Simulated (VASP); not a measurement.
A run of VASP 6.6.1:

Contents of INCAR:

```
PREC = Accurate
ENCUT = 600
EDIFF = 1E-6
ISMEAR = 0
SIGMA = 0.15
LREAL = False
LASPH = True
NELM = 120
ALGO = Normal
ISIF = 2
LWAVE = False
LCHARG = True
GGA = PE
LELF = True
LVHAR = True
NBANDS = 34
GGA_COMPAT = False
```

Contents of KPOINTS:

```
Automatic mesh
0
Gamma
  3 3 2
```

File POSCAR:

```
SnGe2N2
1.0
    3.8531217314      0.0000000000      0.0000000000
   -1.9265608657      3.3369013032      0.0000000000
    0.0000000000      0.0000000000      8.3409447738
Sn Ge N
1 2 2
Direct
    0.0000000000      0.0000000000      0.0000000000
    0.0000000000      0.0000000000      0.6436618381
    0.0000000000      0.0000000000      0.3563381619
    0.3333333333      0.6666666667      0.0000000000
    0.6666666667      0.3333333333      0.0000000000
```

Potentials or basis: VASP PAW PBE potentials, release 64 (Sn_d, Ge_d, N).

The run is started by

```bash
$ cat potpaw_PBE.64/Sn_d/POTCAR potpaw_PBE.64/Ge_d/POTCAR potpaw_PBE.64/N/POTCAR > POTCAR
$ mpirun -np 1 vasp_std > vasp.out
```

Hardware: 1 thread of Intel Xeon 8481C, on a shared host.

Estimate the wall time of this run.

Run time: 36 s on 1 thread of Intel Xeon 8481C, on a shared host, peak memory 0.26 GiB. Counts: scf iterations 14, k points 6.
